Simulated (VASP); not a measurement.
The system is Zr3AlN3.

```xyz
14
Lattice="6.5000 0.0000 0.0000 -3.2500 5.6292 0.0000 0.0000 0.0000 5.0500" Properties=species:S:1:pos:R:3 pbc="T T T"
Zr    1.1700    5.1788    3.7875
Zr   -1.8200    4.0530    3.7875
Zr    0.6500    2.0265    3.7875
Zr    2.0800    0.4503    1.2625
Zr    5.0700    1.5762    1.2625
Zr    2.6000    3.6027    1.2625
Al    3.2500    1.8764    3.7875
Al    0.0000    3.7528    1.2625
N     2.2100    0.3377    3.7875
N     2.4375    3.5464    3.7875
N     5.1025    1.7450    3.7875
N     0.8125    2.0828    1.2625
N    -1.8525    3.8841    1.2625
N     1.0400    5.2914    1.2625
```

| Quantity | Value |
| --- | --- |
| Program | VASP 6.6.1 |
| Task | relaxation of cell and atoms |
| Functional | PBE |
| Potentials or basis | VASP PAW PBE potentials, release 64 (Zr_sv, Al, N) |
| Cutoff | 600 eV |
| k mesh | 2 × 2 × 3 |
| Occupations | gaussian, width 0.15 eV |
| Spin | no spin polarisation |

At the start: pressure 6.7 GPa; volume 13.20 Å³/atom.

**Question.** Where does the relaxation end?

**Answer.** Over 9 steps the energy falls by 165.9 meV/atom and the volume is 13.30 Å³/atom (+0.8 %); space group P6_3/m (No. 176, to 0.1 Å) before and after.

The path:
```tsv
step	energy change (eV)	largest force (eV/Å)	pressure (GPa)	volume (Å³)
1	0.0000	1.3209	6.72	184.78
2	-1.5504	0.6783	-11.90	198.85
3	-1.6331	0.6423	-9.24	195.71
4	-1.9631	0.7460	8.08	179.31
5	-2.1590	0.7056	0.63	185.07
6	-2.2822	0.3877	0.94	184.83
7	-2.3113	0.1737	1.32	184.65
8	-2.3144	0.0951	-1.74	187.56
9	-2.3221	0.0774	-0.37	186.22
```

Final structure:
```
CELL_PARAMETERS angstrom
6.82166 0.00000 0.00000
-3.41083 5.90773 0.00000
0.00000 0.00000 4.62078
ATOMIC_POSITIONS crystal
Zr 0.65638 0.91693 0.75000
Zr 0.08307 0.73945 0.75000
Zr 0.26055 0.34362 0.75000
Zr 0.34362 0.08307 0.25000
Zr 0.91693 0.26055 0.25000
Zr 0.73945 0.65638 0.25000
Al 0.66667 0.33333 0.75000
Al 0.33333 0.66667 0.25000
N 0.38525 0.07366 0.75000
N 0.68841 0.61475 0.75000
N 0.92634 0.31159 0.75000
N 0.31159 0.38525 0.25000
N 0.07366 0.68841 0.25000
N 0.61475 0.92634 0.25000
```

Caveat: the k points lie up to 0.53 Å⁻¹ apart in the final cell, too coarse for converged energies and pressures of a metal; the relaxation stopped at a loose force limit of 0.08 eV/Å, so its end isn't a converged minimum.

Timing: the PBE cell relaxation behind this (14 atoms in its input) took 14 min of wall time on one MPI rank of virtual AMD Turin. Launch command: `mpirun -np 1 vasp_std > vasp.out`. The host was shared, so the time is rough.
